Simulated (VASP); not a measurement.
Dy3GaS2:

```
Dy Ga S
1.0
     5.22939    0.00000    0.00000
     0.00000    5.22939    0.00000
     0.00000    0.00000    6.16104
Dy Ga S
3 1 2
Cartesian
  0.0000 2.6147 4.0858
  2.6147 0.0000 2.0753
  2.6147 2.6147 0.0000
  0.0000 0.0000 3.0805
  0.0000 0.0000 0.0000
  2.6147 2.6147 3.0805
```

The cell was generated, and may not be a known phase.

| Item | Value |
| --- | --- |
| Program | VASP 6.6.1 |
| Task | relaxation of cell and atoms |
| Functional | PBE |
| Potentials or basis | VASP PAW PBE potentials, release 64 (Dy_3, Ga_d, S), 4f in core |
| Cutoff | 500 eV |
| k mesh | 3 × 3 × 3 |
| Occupations | gaussian, width 0.2 eV |
| Spin | no spin polarisation |

At the start: pressure -2.4 GPa; volume 28.08 Å³/atom.

Where does the relaxation end?

Over 15 steps the energy falls by 118.2 meV/atom and the volume is 26.43 Å³/atom (-5.9 %); space group P-4m2 (No. 115, to 0.1 Å) before and after.

The path:
```
step  energy change (eV)  largest force (eV/Å)  pressure (GPa)  volume (Å³)
   1              0.0000                0.7387           -2.40       168.48
   2             -0.2751                0.5077           -0.29       158.33
   3             -0.3787                0.3350            2.20       150.04
   4             -0.5495                0.3619            1.56       151.42
   5             -0.5668                0.3797            1.48       151.94
   6             -0.6053                0.3755           -0.38       157.56
   7             -0.6056                0.3748           -0.52       158.05
   8             -0.6263                0.3279           -0.39       157.76
   9             -0.6539                0.1895            0.05       157.01
  10             -0.6753                0.1588            0.11       157.03
  11             -0.6977                0.0919            0.42       156.99
  12             -0.6984                0.0988            0.37       157.00
  13             -0.7071                0.0580           -0.36       159.75
  14             -0.7071                0.0574           -0.39       159.80
  15             -0.7094                0.0153            0.15       158.59
```

Final structure:
```
CELL_PARAMETERS angstrom
5.42841 0.00000 0.00000
0.00000 5.42841 0.00000
0.00000 0.00000 5.38188
ATOMIC_POSITIONS crystal
Dy 0.00000 0.50000 0.57956
Dy 0.50000 0.00000 0.42044
Dy 0.50000 0.50000 0.00000
Ga 0.00000 0.00000 0.50000
S 0.00000 0.00000 0.00000
S 0.50000 0.50000 0.50000
```

Caveat: the k points lie up to 0.39 Å⁻¹ apart in the final cell, too coarse for converged energies and pressures of a metal; the run has no spin polarisation.

Timing: the PBE cell relaxation behind this (6 atoms in its input) took 3.9 min (wall time) on one MPI rank of AMD EPYC 9R45 (Zen 5). Command: `mpirun -np 1 vasp_std > vasp.out`. The host was shared with other jobs, which can slow a run.
